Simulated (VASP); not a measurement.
# SrTiO3 (Pm-3m) in VASP: single point with LDA

Aim: the single point of SrTiO3 with LDA.

Program: VASP 6.6.1. These are calculated values, not measurements. Logs are shortened: lines on timing, memory, paths and dates and some standing lists are left out, and cuts for length are marked.

**1. The cell of the first run**

Symmetry: Pm-3m, No. 221, cubic system. Conventional cell: a = 3.913 Å, b = 3.913 Å, c = 3.913 Å, α = 90.00°, β = 90.00°, γ = 90.00°. Sr (site symmetry m-3m) has 12 O at 2.77 Å and 8 Ti at 3.39 Å within 3.6 Å. Within 2.6 Å of Ti (site symmetry m-3m) lie 6 O at 1.96 Å. Within 2.6 Å of O (site symmetry 4/mmm) lie 2 Ti at 1.96 Å.

**2. Single point, LDA**

Contents of INCAR:

```
  PREC = Accurate
  ENCUT = 600
  EDIFF = 1E-6
  ISMEAR = 0
  SIGMA = 0.1
  LREAL = F
  LASPH = T
  NELM = 120
  ALGO = Normal
  ISIF = 2
  LWAVE = F
  LCHARG = F
  GGA = CA
  NBANDS = 28
  GGA_COMPAT = F
```

Contents of KPOINTS:

```
Automatic mesh
0
Gamma
  6 6 6
```

Contents of POSCAR:

```
SrTiO3
1.0
    3.9127013100      0.0000000000      0.0000000000
    0.0000000000      3.9127013100      0.0000000000
    0.0000000000      0.0000000000      3.9127013100
Sr Ti O
1 1 3
Direct
    0.0000000000      0.0000000000      0.0000000000
    0.5000000000      0.5000000000      0.5000000000
    0.5000000000      0.5000000000      0.0000000000
    0.5000000000      0.0000000000      0.5000000000
    0.0000000000      0.5000000000      0.5000000000
```

Potentials or basis: VASP PAW LDA potentials, release 64 (Sr_sv, Ti_sv, O).

Started as:

```console
> cat potpaw_LDA.64/Sr_sv/POTCAR potpaw_LDA.64/Ti_sv/POTCAR potpaw_LDA.64/O/POTCAR > POTCAR
> mpirun -np 1 vasp_std > vasp.out
```

OUTCAR:

```text
PREC = Accurate
   ENCUT = 600
   EDIFF = 1E-6
   ISMEAR = 0
   LREAL = F
   LASPH = T
   NELM = 120
   ISIF = 2
   GGA = CA

 ion  position               nearest neighbor table
   1  0.000  0.000  0.000-   3 2.77   4 2.77   5 2.77   4 2.77   5 2.77   3 2.77   5 2.77   5 2.77
                             3 2.77   4 2.77   4 2.77   3 2.77   2 3.39   2 3.39   2 3.39   2 3.39
   2  0.500  0.500  0.500-   3 1.96   4 1.96   5 1.96   3 1.96   4 1.96   5 1.96   1 3.39   1 3.39
                             1 3.39   1 3.39   1 3.39   1 3.39   1 3.39   1 3.39
   3  0.500  0.500  0.000-   2 1.96   2 1.96   1 2.77   1 2.77   1 2.77   1 2.77
   4  0.500  0.000  0.500-   2 1.96   2 1.96   1 2.77   1 2.77   1 2.77   1 2.77
   5  0.000  0.500  0.500-   2 1.96   2 1.96   1 2.77   1 2.77   1 2.77   1 2.77

  LATTYP: Found a simple cubic cell.
 ALAT       =     3.9127013100

  Lattice vectors:

 A1 = (   3.9127013100,   0.0000000000,   0.0000000000)
 A2 = (   0.0000000000,   3.9127013100,   0.0000000000)
 A3 = (   0.0000000000,   0.0000000000,   3.9127013100)

Analysis of symmetry for initial positions (statically):
=====================================================================
 Subroutine PRICEL returns:
 Original cell was already a primitive cell.

 Routine SETGRP: Setting up the symmetry group for a
 simple cubic supercell.

 Subroutine GETGRP returns: Found 48 space group operations
 (whereof 48 operations were pure point group operations)
 out of a pool of 48 trial point group operations.

The static configuration has the point symmetry O_h .

Analysis of symmetry for dynamics (positions and initial velocities):
=====================================================================
 Subroutine PRICEL returns:
 Original cell was already a primitive cell.

 Routine SETGRP: Setting up the symmetry group for a
 simple cubic supercell.

 Subroutine GETGRP returns: Found 48 space group operations
 (whereof 48 operations were pure point group operations)
 out of a pool of 48 trial point group operations.

The dynamic configuration has the point symmetry O_h .

 Subroutine INISYM returns: Found 48 space group operations
 (whereof 48 operations are pure point group operations),
 and found     1 'primitive' translations

----------------------------------------------------------------------------------------

                                     Primitive cell

  volume of cell :      59.9005

  direct lattice vectors                    reciprocal lattice vectors
     3.912701310  0.000000000  0.000000000     0.255577904  0.000000000  0.000000000
     0.000000000  3.912701310  0.000000000     0.000000000  0.255577904  0.000000000
     0.000000000  0.000000000  3.912701310     0.000000000  0.000000000  0.255577904

  length of vectors
     3.912701310  3.912701310  3.912701310     0.255577904  0.255577904  0.255577904

  position of ions in fractional coordinates (direct lattice)
     0.000000000  0.000000000  0.000000000
     0.500000000  0.500000000  0.500000000
     0.500000000  0.500000000  0.000000000
     0.500000000  0.000000000  0.500000000
     0.000000000  0.500000000  0.500000000

  ion indices of the primitive-cell ions
   primitive index   ion index
                 1           1
                 2           2
                 3           3
                 4           4
                 5           5

----------------------------------------------------------------------------------------

 KPOINTS: Automatic mesh

Automatic generation of k-mesh.
 Grid dimensions read from file:
 generate k-points for:    6    6    6

 Generating k-lattice:

  Cartesian coordinates                     Fractional coordinates (reciprocal lattice)
     0.042596317  0.000000000  0.000000000     0.166666667  0.000000000  0.000000000
     0.000000000  0.042596317  0.000000000     0.000000000  0.166666667  0.000000000
     0.000000000  0.000000000  0.042596317     0.000000000  0.000000000  0.166666667

  Length of vectors
     0.042596317  0.042596317  0.042596317

  Shift w.r.t. Gamma in fractional coordinates (k-lattice)
     0.000000000  0.000000000  0.000000000

 Subroutine IBZKPT returns following result:
 ===========================================

 Found     20 irreducible k-points:

 Following reciprocal coordinates:
            Coordinates               Weight
  0.000000  0.000000  0.000000      1.000000
  0.166667  0.000000  0.000000      6.000000
  0.333333  0.000000  0.000000      6.000000
  0.500000  0.000000  0.000000      3.000000
  0.166667  0.166667  0.000000     12.000000
  0.333333  0.166667  0.000000     24.000000
[... 12 lines left out ...]
  0.500000  0.500000  0.333333      6.000000
  0.500000  0.500000  0.500000      1.000000
   k-points           NKPTS =     20   k-points in BZ     NKDIM =     20   number of bands    NBANDS=     28
   number of dos      NEDOS =    301   number of ions     NIONS =      5
   total plane-waves  NPLWV =  32768
   dimension x,y,z NGX =    32 NGY =   32 NGZ =   32
   dimension x,y,z NGXF=    64 NGYF=   64 NGZF=   64
   ions per type =               1   1   3
   NGX,Y,Z   is equivalent  to a cutoff of  13.60, 13.60, 13.60 a.u.
   NGXF,Y,Z  is equivalent  to a cutoff of  27.19, 27.19, 27.19 a.u.
 SYSTEM =  unknown system
   PREC   = accura    normal or accurate (medium, high low for compatibility)
   ISTART =      0    job   : 0-new  1-cont  2-samecut
   ICHARG =      2    charge: 1-file 2-atom 10-const
   ISPIN  =      1    spin polarized calculation?
   LNONCOLLINEAR =      F non collinear calculations
   LSORBIT =      F    spin-orbit coupling
   LASPH  =      T    aspherical Exc in radial PAW
   ENCUT  =  600.0 eV  44.10 Ry    6.64 a.u.   7.81  7.81  7.81*2*pi/ulx,y,z
   NELM   =    120;   NELMIN=  2; NELMDL= -5     # of ELM steps
   EDIFF  = 0.1E-05   stopping-criterion for ELM
   LREAL  =      F    real-space projection
   EDIFFG = 0.1E-04   stopping-criterion for IOM
   NSW    =      0    number of steps for IOM
   IBRION =     -1    ionic relax: 0-MD 1-quasi-New 2-CG
   NFREE  =      0    steps in history (QN), initial steepest desc. (CG)
   ISIF   =      2    stress and relaxation
   ISYM   =      2    0-nonsym 1-usesym 2-fastsym
   POTIM  = 0.5000    time-step for ionic-motion
   TEBEG  =    0.0;   TEEND  =   0.0 temperature during run
   PSTRESS=    0.0 pullay stress
   NELECT =      40.0000    total number of electrons
   NUPDOWN=      -1.0000    fix difference up-down
   EMIN   =  10.00;   EMAX   =-10.00  energy-range for DOS
   EFERMI =   0.00;   METHOD = LEGACY
   ISMEAR =     0;   SIGMA  =   0.10  broadening in eV -4-tet -1-fermi 0-gaus
   EFERMI_NEDOS =   21; number of points for ismear=-14 and -15
   IALGO  =     38    algorithm
   IMIX   =      4    mixing-type and parameters
     AMIX     =   0.40;   BMIX     =  1.00
     AMIX_MAG =   1.60;   BMIX_MAG =  1.00
  volume/ion in A,a.u.               =      11.98        80.85
  Fermi-wavevector in a.u.,A,eV,Ry     =   1.430929  2.704064 27.858721  2.047558
  Thomas-Fermi vector in A             =   2.550721
   LORBIT       =      0    0 simple, 1 ext, 2 COOP (PROOUT), +10 PAW based schemes
   GGA     = CA    functional components
   LHFCALC =     F    Hartree Fock is set to
   AEXX    =    0.0000 exact exchange contribution
   IVDW    =     0    specifies the selected vdW correction
   LEPSILON=     F    determine dielectric tensor
   LRPA    =     F    only Hartree local field effects (RPA)
 non-spin polarized calculation
 Gauss-broadening in eV      SIGMA  =   0.10
  energy-cutoff  :      600.00
  volume of cell :       59.90
 maximum number of plane-waves:      2016
 NGX is ok and might be reduce to    32

 number of electron      39.9999976 magnetization

 Free energy of the ion-electron system (eV)
  ---------------------------------------------------
  ext. energy  EPLUGINS =         0.00000000
  ---------------------------------------------------
  free energy    TOTEN  =       -44.13144541 eV

  energy without entropy =      -44.13144541  energy(sigma->0) =      -44.13144541

 E-fermi :   4.3929     XC(G=0): -11.7654

 val. band max:        3.8255390234   @ k =   0.5000   0.5000   0.5000
 cond. band min:       5.5659991178   @ k =   0.0000   0.0000   0.0000
 fundamental gap:      1.7404600944
 Fermi energy:         4.3928699389

 k-point     1 :       0.0000    0.0000    0.0000
  band No.  band energies     occupation
      1     -51.9259      2.00000
      2     -28.6833      2.00000
      3     -28.5741      2.00000
      4     -28.5741      2.00000
      5     -28.5741      2.00000
      6     -13.2832      2.00000
[... 20 lines left out ...]
     27       9.0349      0.00000
     28       9.7620      0.00000

 k-point     2 :       0.1667    0.0000    0.0000
  band No.  band energies     occupation
      1     -51.9255      2.00000
      2     -28.7070      2.00000
      3     -28.5734      2.00000
      4     -28.5734      2.00000
      5     -28.5620      2.00000
      6     -13.3121      2.00000
[... 20 lines left out ...]
     27       9.5147      0.00000
     28      10.4163      0.00000

 k-point     3 :       0.3333    0.0000    0.0000
  band No.  band energies     occupation
      1     -51.9247      2.00000
      2     -28.7488      2.00000
      3     -28.5718      2.00000
      4     -28.5718      2.00000
      5     -28.5430      2.00000
      6     -13.4575      2.00000
[... 20 lines left out ...]
     27      10.5033      0.00000
     28      11.8282      0.00000

 k-point     4 :       0.5000    0.0000    0.0000
  band No.  band energies     occupation
      1     -51.9243      2.00000
      2     -28.7684      2.00000
      3     -28.5711      2.00000
      4     -28.5711      2.00000
      5     -28.5348      2.00000
      6     -13.5480      2.00000
[... 454 lines left out ...]
     27      11.5739      0.00000
     28      11.8843      0.00000

 k-point    19 :       0.5000    0.5000    0.3333
  band No.  band energies     occupation
      1     -51.9216      2.00000
      2     -28.6399      2.00000
      3     -28.6399      2.00000
      4     -28.6249      2.00000
      5     -28.6214      2.00000
      6     -12.1079      2.00000
[... 20 lines left out ...]
     27      11.6087      0.00000
     28      12.1523      0.00000

 k-point    20 :       0.5000    0.5000    0.5000
  band No.  band energies     occupation
      1     -51.9212      2.00000
      2     -28.6389      2.00000
      3     -28.6389      2.00000
      4     -28.6389      2.00000
      5     -28.6202      2.00000
      6     -11.9014      2.00000
[... 20 lines left out ...]
     27      12.1525      0.00000
     28      12.1525      0.00000

------------------------ aborting loop because EDIFF is reached ----------------------------------------

  FORCE on cell =-STRESS in cart. coord.  units (eV):
  Direction    XX          YY          ZZ          XY          YZ          ZX
  --------------------------------------------------------------------------------------
  -------------------------------------------------------------------------------------
  Total       -2.8108059     -2.8108059     -2.8108059      0.0000000      0.0000000      0.0000000
  in kB      -75.1815623    -75.1815623    -75.1815623      0.0000000      0.0000000      0.0000000
  external PRESSURE =     -75.1815623 kB  Pullay stress =       0.0000000 kB

 VOLUME and BASIS-vectors are now :
 -----------------------------------------------------------------------------
  energy-cutoff  :      600.00
  volume of cell :       59.90
      direct lattice vectors                 reciprocal lattice vectors
     3.912701310  0.000000000  0.000000000     0.255577904  0.000000000  0.000000000
     0.000000000  3.912701310  0.000000000     0.000000000  0.255577904  0.000000000
     0.000000000  0.000000000  3.912701310     0.000000000  0.000000000  0.255577904

 POSITION                                       TOTAL-FORCE (eV/Angst)
 -----------------------------------------------------------------------------------
      0.00000      0.00000      0.00000         0.000000      0.000000      0.000000
      1.95635      1.95635      1.95635         0.000000      0.000000      0.000000
      1.95635      1.95635      0.00000         0.000000      0.000000      0.000000
      1.95635      0.00000      1.95635         0.000000      0.000000      0.000000
      0.00000      1.95635      1.95635         0.000000      0.000000      0.000000
 -----------------------------------------------------------------------------------
    total drift:                                0.000000     -0.000000     -0.000000

  FREE ENERGIE OF THE ION-ELECTRON SYSTEM (eV)
  ---------------------------------------------------
  free  energy   TOTEN  =       -44.1314454092 eV

  energy  without entropy=      -44.1314454092  energy(sigma->0) =      -44.13144541
```

It took 26 s on 1 thread of Intel Xeon (Emerald Rapids), shared host; peak memory 0.18 GiB.

What came out:

```
Free energy            : -44.1314 eV
Pressure               : -7.5 GPa
Band gap on the k mesh : 1.74 eV (least direct gap 2.10 eV)
```

Caveat: the cell stands under tension. A k mesh can miss the band edges.
